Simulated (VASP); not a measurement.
# BP (R3m) in VASP: notebook, part 2 of 2

VASP 6.6.1. The steps go on from the part before.

## Step 4: Relaxation of the atoms, LDA (strained cell)

INCAR

```
  ALGO = Normal
  EDIFF = 1E-7
  EDIFFG = -0.002
  ENCUT = 450
  GGA_COMPAT = F
  IBRION = 2
  ISIF = 2
  ISMEAR = 0
  LASPH = T
  LCHARG = F
  LREAL = F
  LWAVE = F
  NELM = 120
  NELMIN = 4
  NSW = 60
  PREC = Accurate
  SIGMA = 0.02
```

KPOINTS

```
k-points
0
Gamma
  9 9 9
```

POSCAR

```
BP
1.0
   -0.0181238036      2.2497066006      2.2497066006
    2.2497066006     -0.0181238036      2.2497066006
    2.2497066006      2.2497066006     -0.0181238036
B P
1 1
Direct
   -0.0003523589     -0.0003523589     -0.0003523589
    0.2503523589      0.2503523589      0.2503523589
```

Potentials or basis: VASP PAW LDA potentials, release 64 (B, P).

Command:

```console
$ cat potpaw_LDA.64/B/POTCAR potpaw_LDA.64/P/POTCAR > POTCAR
$ mpirun -np 1 vasp_std > vasp.out
```

OUTCAR:

```text
EDIFF = 1E-7
   EDIFFG = -0.002
   ENCUT = 450
   IBRION = 2
   ISIF = 2
   ISMEAR = 0
   LASPH = T
   LREAL = F
   NELM = 120
   NELMIN = 4
   NSW = 60
   PREC = Accurate

 ion  position               nearest neighbor table
   1  1.000  1.000  1.000-   2 1.95   2 1.96   2 1.96   2 1.96
   2  0.250  0.250  0.250-   1 1.95   1 1.96   1 1.96   1 1.96

  LATTYP: Found a trigonal (rhomboedric) cell.
 ALAT       =     3.1816172067
 COS(alpha) =     0.4919279625

  Lattice vectors:

 A1 = (  -0.0181238036,   2.2497066006,   2.2497066006)
 A2 = (   2.2497066006,  -0.0181238036,   2.2497066006)
 A3 = (   2.2497066006,   2.2497066006,  -0.0181238036)

Analysis of symmetry for initial positions (statically):
=====================================================================
 Subroutine PRICEL returns:
 Original cell was already a primitive cell.

 Routine SETGRP: Setting up the symmetry group for a
 trigonal (rhombohedral) supercell.

 Subroutine GETGRP returns: Found  6 space group operations
 (whereof  6 operations were pure point group operations)
 out of a pool of 12 trial point group operations.
[... 170 lines left out ...]
 Fermi energy:         7.7344222832

 k-point     1 :       0.0000    0.0000    0.0000
  band No.  band energies     occupation
      1      -7.9414      2.00000
      2       7.5355      2.00000
      3       7.5355      2.00000
      4       7.6378      2.00000
      5      10.9028      0.00000
      6      10.9028      0.00000
      7      11.0957      0.00000
      8      15.1557      0.00000
[... 243 lines left out ...]
 k-point    24 :       0.4444    0.4444   -0.0000
  band No.  band energies     occupation
      1      -3.5552      2.00000
      2      -0.3853      2.00000
      3       3.4188      2.00000
      4       3.5547      2.00000
      5       8.7463      0.00000
      6       9.4019      0.00000
      7      19.2702      0.00000
      8      19.3260      0.00000

 [... further k-points ...]

------------------------ aborting loop because EDIFF is reached ----------------------------------------

  FORCE on cell =-STRESS in cart. coord.  units (eV):
  Direction    XX          YY          ZZ          XY          YZ          ZX
  --------------------------------------------------------------------------------------
  -------------------------------------------------------------------------------------
  Total       -0.4460943     -0.4460943     -0.4460943      0.2175633      0.2175633      0.2175633
  in kB      -31.0108092    -31.0108092    -31.0108092     15.1241858     15.1241858     15.1241858
  external PRESSURE =     -31.0108092 kB  Pullay stress =       0.0000000 kB

 VOLUME and BASIS-vectors are now :
 -----------------------------------------------------------------------------
  energy-cutoff  :      450.00
  volume of cell :       23.05
      direct lattice vectors                 reciprocal lattice vectors
    -0.018123804  2.249706601  2.249706601    -0.219583367  0.221366714  0.221366714
     2.249706601 -0.018123804  2.249706601     0.221366714 -0.219583367  0.221366714
     2.249706601  2.249706601 -0.018123804     0.221366714  0.221366714 -0.219583367

 POSITION                                       TOTAL-FORCE (eV/Angst)
 -----------------------------------------------------------------------------------
      4.47971      4.47971      4.47971         0.000047      0.000047      0.000047
      1.12190      1.12190      1.12190        -0.000047     -0.000047     -0.000047
 -----------------------------------------------------------------------------------
    total drift:                                0.000006      0.000006      0.000006

  FREE ENERGIE OF THE ION-ELECTRON SYSTEM (eV)
  ---------------------------------------------------
  free  energy   TOTEN  =       -14.3916503209 eV

  energy  without entropy=      -14.3916503209  energy(sigma->0) =      -14.39165032

 reached required accuracy - stopping structural energy minimisation
```

OSZICAR:

```text
N       E                     dE             d eps       ncg     rms          rms(c)
DAV:   1     0.594210985567E+01    0.59421E+01   -0.37783E+03  1360   0.801E+02
DAV:   2    -0.150246555175E+02   -0.20967E+02   -0.20149E+02  2112   0.104E+02
DAV:   3    -0.152485527080E+02   -0.22390E+00   -0.22390E+00  1632   0.141E+01
DAV:   4    -0.152490510488E+02   -0.49834E-03   -0.49834E-03  2208   0.684E-01
DAV:   5    -0.152490512251E+02   -0.17626E-06   -0.17665E-06  1640   0.103E-02    0.749E+00
DAV:   6    -0.145215384630E+02    0.72751E+00   -0.19569E+00  1448   0.759E+00    0.400E+00
DAV:   7    -0.144047421134E+02    0.11680E+00   -0.29848E-01  2040   0.332E+00    0.126E+00
DAV:   8    -0.143916391878E+02    0.13103E-01   -0.35600E-02  1512   0.120E+00    0.247E-01
DAV:   9    -0.143916540897E+02   -0.14902E-04   -0.55712E-04  2040   0.215E-01    0.152E-01
DAV:  10    -0.143916482821E+02    0.58076E-05   -0.13153E-04  1440   0.808E-02    0.267E-02
DAV:  11    -0.143916505942E+02   -0.23121E-05   -0.40393E-06  2168   0.155E-02    0.344E-02
DAV:  12    -0.143916503181E+02    0.27609E-06   -0.14672E-06  1424   0.662E-03    0.499E-03
DAV:  13    -0.143916503209E+02   -0.27910E-08   -0.44910E-08   744   0.165E-03
   1 F= -.14391650E+02 E0= -.14391650E+02  d E =-.143917E+02
```

CONTCAR:

```text
BP
   1.00000000000000
    -0.0181238036000000    2.2497066006000002    2.2497066006000002
     2.2497066006000002   -0.0181238036000000    2.2497066006000002
     2.2497066006000002    2.2497066006000002   -0.0181238036000000
  B               P
     1     1
Direct
     0.9996476410999975    0.9996476410999975    0.9996476410999975
     0.2503523589000025    0.2503523589000025    0.2503523589000025

  0.00000000E+00  0.00000000E+00  0.00000000E+00
  0.00000000E+00  0.00000000E+00  0.00000000E+00
```

It took 8 s on 1 thread of Intel Xeon 8481C, shared host; peak memory 0.13 GiB.

What came out:

```
Free energy             : -14.3917 eV
Pressure after relaxing : -3.1 GPa
Band gap on the k mesh  : 1.11 eV (least direct gap 3.27 eV)
```

Stress tensor (GPa, compression positive):
```
-3.10  1.51  1.51
 1.51 -3.10  1.51
 1.51  1.51 -3.10
```

Final structure:
```yaml
crystal:
  lattice:
    - [-0.01812, 2.24971, 2.24971]
    - [2.24971, -0.01812, 2.24971]
    - [2.24971, 2.24971, -0.01812]
  atoms:
    - { symbol: B, position: [0.99965, 0.99965, 0.99965] }
    - { symbol: P, position: [0.25035, 0.25035, 0.25035] }
```

Caveat: the cell differs from its parent crystal (strained cell).

## Step 5: Single point, LDA (strained cell)

INCAR

```
PREC     = Accurate       # precision mode
ENCUT    = 500            # plane-wave cutoff, eV
EDIFF    = 1E-6           # SCF threshold, eV
ISMEAR   = 0              # smearing method
SIGMA    = 0.02           # smearing width, eV
LREAL    = F              # projectors in reciprocal space
LASPH    = T              # aspherical terms in the spheres
NELM     = 120            # most SCF steps
ALGO     = Normal         # electronic algorithm
ISIF     = 2              # what is computed and relaxed
LWAVE    = F              # write WAVECAR
LCHARG   = F              # write CHGCAR
NBANDS   = 11             # bands
GGA_COMPAT= F
```

KPOINTS

```
regular mesh
0
Gamma
  9 9 9
```

POSCAR

```
BP
1.0
   -0.0239506841      2.2438797201      2.2438797201
    2.2438797201     -0.0239506841      2.2438797201
    2.2438797201      2.2438797201     -0.0239506841
B P
1 1
Direct
   -0.0004807819     -0.0004807819     -0.0004807819
    0.2504807819      0.2504807819      0.2504807819
```

Command:

```console
$ cat potpaw_LDA.64/B/POTCAR potpaw_LDA.64/P/POTCAR > POTCAR
$ mpirun -np 1 vasp_std > vasp.out
```

Run time: 26 s. Hardware: 1 thread of Intel Xeon 8481C, shared host; peak memory 0.13 GiB.

The run converged. Its results:

| Quantity | Value |
| --- | --- |
| Free energy | -14.3914 eV |
| Pressure | -2.5 GPa |
| Band gap on the k mesh | 1.07 eV (least direct gap 3.23 eV) |

Stress tensor (GPa, compression positive):
```
-2.47  2.02  2.02
 2.02 -2.47  2.02
 2.02  2.02 -2.47
```

Levels at points of the mesh, in eV from the valence-band top:
```
           k point  band 2  band 3  band 4  band 5  band 6  band 7
(0.00, 0.00, 0.00)   -0.14   -0.14    0.00    3.23    3.23    3.48
```

Caveat: the cell differs from its parent crystal (strained cell). A k mesh can miss the band edges.

## Step 6: Summary

```csv
task,cell,cutoff (eV),smearing,gap on the mesh (eV),pressure (GPa)
single point,"a = 3.182 Å, angles 60.5°, 2 atoms, atomic positions A",500,gaussian 0.01 eV,1.11,-3.1
relaxation of the atoms,"atoms relaxed from a = 3.197 Å, angles 60.2°, 2 atoms, atomic positions B",450,gaussian 0.02 eV,1.17,-4.3
relaxation of the atoms,"atoms relaxed from a = 3.182 Å, angles 60.5°, 2 atoms, atomic positions A",450,gaussian 0.02 eV,1.11,-3.1
single point,"a = 3.173 Å, angles 60.7°, 2 atoms, atomic positions B",500,gaussian 0.02 eV,1.07,-2.5
```

Alike in all rows: level LDA; potentials or basis VASP PAW LDA potentials, release 64 (B, P); no spin polarisation; k mesh 9 × 9 × 9.

Caveats: the cell stands under tension (at least some runs).

Total energies depend on the potentials used, so only differences within one code and one set of settings carry meaning.
